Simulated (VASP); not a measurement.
# In2As (Fd-3m) in VASP: relaxation of cell and atoms with PBE

Aim: the relaxation of cell and atoms of In2As with PBE.

Program: VASP 6.6.1. These are calculated values, not measurements. Logs are shortened: lines on timing, memory, paths and dates and some standing lists are left out, and cuts for length are marked.

## (1) The cell of the first run

Symmetry: Fd-3m, No. 227, cubic system. The conventional cell has a = 8.599 Å, b = 8.599 Å, c = 8.599 Å, α = 90.00°, β = 90.00°, γ = 90.00°. In (site symmetry -3m) has 6 In at 3.04 Å and 6 As at 3.56 Å within 4.0 Å. As (site symmetry -43m) has 12 In at 3.56 Å and 4 As at 3.72 Å within 4.7 Å.

## (2) Relaxation of cell and atoms, PBE

File INCAR:

```
PREC = Accurate
ENCUT = 500
EDIFF = 1E-7
ISMEAR = -4
SIGMA = 0.1
LREAL = False
LASPH = True
NELM = 120
ALGO = Normal
ISIF = 3
LWAVE = False
LCHARG = False
GGA = PE
IBRION = 2
NSW = 100
EDIFFG = -0.01
GGA_COMPAT = False
NELMIN = 4
```

File KPOINTS:

```
Automatic mesh
0
Gamma
  8 8 8
```

File POSCAR:

```
In2As
1.0
    0.0000000000      4.2993534776      4.2993534776
    4.2993534776      0.0000000000      4.2993534776
    4.2993534776      4.2993534776      0.0000000000
In As
4 2
Direct
    0.1250000000      0.1250000000      0.1250000000
    0.6250000000      0.1250000000      0.1250000000
    0.1250000000      0.1250000000      0.6250000000
    0.1250000000      0.6250000000      0.1250000000
    0.5000000000      0.5000000000      0.5000000000
    0.7500000000      0.7500000000      0.7500000000
```

Potentials or basis: VASP PAW PBE potentials, release 64 (In_d, As).

Started as:

```console
$ cat potpaw_PBE.64/In_d/POTCAR potpaw_PBE.64/As/POTCAR > POTCAR
$ mpirun -np 1 vasp_std > vasp.out
```

OUTCAR:

```text
PREC = Accurate
   ENCUT = 500
   EDIFF = 1E-7
   ISMEAR = -4
   LREAL = False
   LASPH = True
   NELM = 120
   ISIF = 3
   GGA = PE
   IBRION = 2
   NSW = 100
   EDIFFG = -0.01
   NELMIN = 4

 ion  position               nearest neighbor table
   1  0.125  0.125  0.125-   2 3.04   3 3.04   4 3.04   3 3.04   4 3.04   2 3.04
   2  0.625  0.125  0.125-   1 3.04   3 3.04   4 3.04   1 3.04   3 3.04   4 3.04
   3  0.125  0.125  0.625-   1 3.04   1 3.04   2 3.04   4 3.04   4 3.04   2 3.04
   4  0.125  0.625  0.125-   1 3.04   3 3.04   1 3.04   2 3.04   3 3.04   2 3.04
   5  0.500  0.500  0.500-
   6  0.750  0.750  0.750-

  LATTYP: Found a face centered cubic cell.
 ALAT       =     8.5987069552

  Lattice vectors:

 A1 = (   0.0000000000,   4.2993534776,   4.2993534776)
 A2 = (   4.2993534776,   0.0000000000,   4.2993534776)
 A3 = (   4.2993534776,   4.2993534776,   0.0000000000)

Analysis of symmetry for initial positions (statically):
=====================================================================
 Subroutine PRICEL returns:
 Original cell was already a primitive cell.

 Routine SETGRP: Setting up the symmetry group for a
 face centered cubic supercell.

 Subroutine GETGRP returns: Found 48 space group operations
 (whereof 24 operations were pure point group operations)
 out of a pool of 48 trial point group operations.

The static configuration has the point symmetry T_d .
 The point group associated with its full space group is O_h .

Analysis of symmetry for dynamics (positions and initial velocities):
=====================================================================
 Subroutine PRICEL returns:
 Original cell was already a primitive cell.

 Routine SETGRP: Setting up the symmetry group for a
 face centered cubic supercell.

 Subroutine GETGRP returns: Found 48 space group operations
 (whereof 24 operations were pure point group operations)
 out of a pool of 48 trial point group operations.

The dynamic configuration has the point symmetry T_d .
 The point group associated with its full space group is O_h .

 Subroutine INISYM returns: Found 48 space group operations
 (whereof 24 operations are pure point group operations),
 and found     1 'primitive' translations

----------------------------------------------------------------------------------------

                                     Primitive cell

  volume of cell :     158.9423

  direct lattice vectors                    reciprocal lattice vectors
     0.000000000  4.299353478  4.299353478    -0.116296555  0.116296555  0.116296555
     4.299353478  0.000000000  4.299353478     0.116296555 -0.116296555  0.116296555
     4.299353478  4.299353478  0.000000000     0.116296555  0.116296555 -0.116296555

  length of vectors
     6.080203997  6.080203997  6.080203997     0.201431543  0.201431543  0.201431543

  position of ions in fractional coordinates (direct lattice)
     0.125000000  0.125000000  0.125000000
     0.625000000  0.125000000  0.125000000
     0.125000000  0.125000000  0.625000000
     0.125000000  0.625000000  0.125000000
     0.500000000  0.500000000  0.500000000
     0.750000000  0.750000000  0.750000000

  ion indices of the primitive-cell ions
   primitive index   ion index
                 1           1
                 2           2
                 3           3
                 4           4
                 5           5
                 6           6

----------------------------------------------------------------------------------------

 KPOINTS: Automatic mesh

[... 79 lines left out ...]
   PSTRESS=    0.0 pullay stress
   NELECT =      62.0000    total number of electrons
   NUPDOWN=      -1.0000    fix difference up-down
   EMIN   =  10.00;   EMAX   =-10.00  energy-range for DOS
   EFERMI =   0.00;   METHOD = LEGACY
   ISMEAR =    -4;   SIGMA  =   0.10  broadening in eV -4-tet -1-fermi 0-gaus
   EFERMI_NEDOS =   21; number of points for ismear=-14 and -15
   IALGO  =     38    algorithm
   IMIX   =      4    mixing-type and parameters
     AMIX     =   0.40;   BMIX     =  1.00
     AMIX_MAG =   1.60;   BMIX_MAG =  1.00
  volume/ion in A,a.u.               =      26.49       178.77
  Fermi-wavevector in a.u.,A,eV,Ry     =   1.196168  2.260430 19.467465  1.430818
  Thomas-Fermi vector in A             =   2.332115
   LORBIT       =      0    0 simple, 1 ext, 2 COOP (PROOUT), +10 PAW based schemes
   GGA     = PE    functional components
   LHFCALC =     F    Hartree Fock is set to
   AEXX    =    0.0000 exact exchange contribution
   IVDW    =     0    specifies the selected vdW correction
   LEPSILON=     F    determine dielectric tensor
   LRPA    =     F    only Hartree local field effects (RPA)
 conjugate gradient relaxation of ions
 non-spin polarized calculation
 Fermi weights with tetrahedron method witout Bloechl corrections
  energy-cutoff  :      500.00
  volume of cell :      158.94
 maximum number of plane-waves:      4056
 NGX is ok and might be reduce to    48

--------------------------------------- Ionic step        1  -------------------------------------------

 number of electron      61.9999984 magnetization

 Free energy of the ion-electron system (eV)
  ---------------------------------------------------
  ext. energy  EPLUGINS =         0.00000000
  ---------------------------------------------------
  free energy    TOTEN  =       -16.83633236 eV

  energy without entropy =      -16.83633236  energy(sigma->0) =      -16.83633236

------------------------ aborting loop because EDIFF is reached ----------------------------------------

  FORCE on cell =-STRESS in cart. coord.  units (eV):
  Direction    XX          YY          ZZ          XY          YZ          ZX
  --------------------------------------------------------------------------------------
  -------------------------------------------------------------------------------------
  Total        0.3259602      0.3259602      0.3259602     -0.0000000      0.0000000      0.0000000
  in kB        3.2857591      3.2857591      3.2857591     -0.0000000      0.0000000      0.0000000
  external PRESSURE =       3.2857591 kB  Pullay stress =       0.0000000 kB

 VOLUME and BASIS-vectors are now :
 -----------------------------------------------------------------------------
  energy-cutoff  :      500.00
  volume of cell :      158.94
      direct lattice vectors                 reciprocal lattice vectors
     0.000000000  4.299353478  4.299353478    -0.116296555  0.116296555  0.116296555
     4.299353478  0.000000000  4.299353478     0.116296555 -0.116296555  0.116296555
     4.299353478  4.299353478  0.000000000     0.116296555  0.116296555 -0.116296555

 POSITION                                       TOTAL-FORCE (eV/Angst)
 -----------------------------------------------------------------------------------
      1.07484      1.07484      1.07484         0.000000      0.000000      0.000000
      1.07484      3.22452      3.22452         0.000000      0.000000      0.000000
      3.22452      3.22452      1.07484         0.000000      0.000000      0.000000
      3.22452      1.07484      3.22452         0.000000      0.000000      0.000000
      4.29935      4.29935      4.29935         0.000000      0.000000      0.000000
      6.44903      6.44903      6.44903        -0.000000     -0.000000     -0.000000
 -----------------------------------------------------------------------------------
    total drift:                                0.000000      0.000000      0.000000

  FREE ENERGIE OF THE ION-ELECTRON SYSTEM (eV)
  ---------------------------------------------------
  free  energy   TOTEN  =       -16.8363323596 eV

  energy  without entropy=      -16.8363323596  energy(sigma->0) =      -16.83633236

--------------------------------------- Ionic step        2  -------------------------------------------

 number of electron      61.9999974 magnetization

 Free energy of the ion-electron system (eV)
  ---------------------------------------------------
  ext. energy  EPLUGINS =         0.00000000
  ---------------------------------------------------
  free energy    TOTEN  =       -16.83773489 eV

  energy without entropy =      -16.83773489  energy(sigma->0) =      -16.83773489

 E-fermi :   5.7434     XC(G=0):  -9.8400

 val. band max:        5.8280049164   @ k =  -0.2500   0.5000   0.2500
 cond. band min:       5.5412560866   @ k =  -0.2500   0.2500   0.0000
 fundamental gap:     -0.2867488298
 Fermi energy:         5.7434350328

 k-point     1 :       0.0000    0.0000    0.0000
  band No.  band energies     occupation
      1      -9.3727      2.00000
      2      -9.1350      2.00000
      3      -9.1350      2.00000
      4      -9.1350      2.00000
      5      -9.1014      2.00000
      6      -9.1014      2.00000
[... 949 lines left out ...]
     36       8.3940      0.00000
     37       9.4403      0.00000

 [... further k-points ...]

------------------------ aborting loop because EDIFF is reached ----------------------------------------

  FORCE on cell =-STRESS in cart. coord.  units (eV):
  Direction    XX          YY          ZZ          XY          YZ          ZX
  --------------------------------------------------------------------------------------
  -------------------------------------------------------------------------------------
  Total        0.0383697      0.0383697      0.0383697      0.0000000      0.0000000     -0.0000000
  in kB        0.3837512      0.3837512      0.3837512      0.0000000      0.0000000     -0.0000000
  external PRESSURE =       0.3837512 kB  Pullay stress =       0.0000000 kB

 VOLUME and BASIS-vectors are now :
 -----------------------------------------------------------------------------
  energy-cutoff  :      500.00
  volume of cell :      160.20
      direct lattice vectors                 reciprocal lattice vectors
    -0.000000000  4.310621500  4.310621500    -0.115992555  0.115992555  0.115992555
     4.310621500  0.000000000  4.310621500     0.115992555 -0.115992555  0.115992555
     4.310621500  4.310621500  0.000000000     0.115992555  0.115992555 -0.115992555

 POSITION                                       TOTAL-FORCE (eV/Angst)
 -----------------------------------------------------------------------------------
      1.07766      1.07766      1.07766         0.000000     -0.000000      0.000000
      1.07766      3.23297      3.23297         0.000000     -0.000000      0.000000
      3.23297      3.23297      1.07766         0.000000     -0.000000      0.000000
      3.23297      1.07766      3.23297         0.000000     -0.000000      0.000000
      4.31062      4.31062      4.31062         0.000000     -0.000000     -0.000000
      6.46593      6.46593      6.46593        -0.000000      0.000000      0.000000
 -----------------------------------------------------------------------------------
    total drift:                                0.000000      0.000000      0.000000

  FREE ENERGIE OF THE ION-ELECTRON SYSTEM (eV)
  ---------------------------------------------------
  free  energy   TOTEN  =       -16.8377348911 eV

  energy  without entropy=      -16.8377348911  energy(sigma->0) =      -16.83773489

 reached required accuracy - stopping structural energy minimisation
```

Wall time 5 min (1 thread of Oxide Virtual Turin-like, shared host); peak memory 0.36 GiB.

What came out:

```yaml
Free_energy: -16.8377 eV
Relaxed_volume: 26.70 Å³/atom
Relaxed_cell: a = 6.096 Å, b = 6.096 Å, c = 6.096 Å, α = 60.00°, β = 60.00°, γ = 60.00°
Space_group_after_relaxing_to_0.1_Å: Fd-3m (No. 227)
Energy_gained_by_relaxing: 0.2 meV/atom
Ionic_steps: 2
Pressure_after_relaxing: 0.0 GPa
Band_gap_on_the_k_mesh: zero (bands 31 and 32 overlap by 1.72 eV)
```

The path:
```csv
step,energy change (eV),largest force (eV/Å),pressure (GPa),volume (Å³)
1,0.0000,0.0000,0.33,158.94
2,-0.0014,0.0000,0.04,160.20
```

Final structure:
```xyz
6
Lattice="0.0000 4.3106 4.3106 4.3106 0.0000 4.3106 4.3106 4.3106 0.0000" Properties=species:S:1:pos:R:3 pbc="T T T"
In    1.0777    1.0777    1.0777
In    1.0777    3.2330    3.2330
In    3.2330    3.2330    1.0777
In    3.2330    1.0777    3.2330
As    4.3106    4.3106    4.3106
As    6.4659    6.4659    6.4659
```

Levels at points of the mesh, in eV from the Fermi level:
```csv
k point,band 27,band 28,band 29,band 30,band 31,band 32,band 33,band 34,band 35,band 36
"(0.00, 0.00, 0.00)",-2.68,-2.59,-2.59,-2.59,-1.24,-1.24,-1.24,0.32,0.32,2.85
"(0.50, 0.00, 0.00)",-2.95,-2.95,-1.98,-0.61,0.04,0.04,1.09,1.45,1.45,3.96
"(0.50, 0.50, 0.00)",-1.14,-1.14,-0.07,-0.07,0.25,0.25,1.09,1.09,2.73,2.73
```

Caveat: spin-orbit coupling is left out, which moves the levels of the heavy elements; tetrahedron occupations give inexact forces and stress in metals.
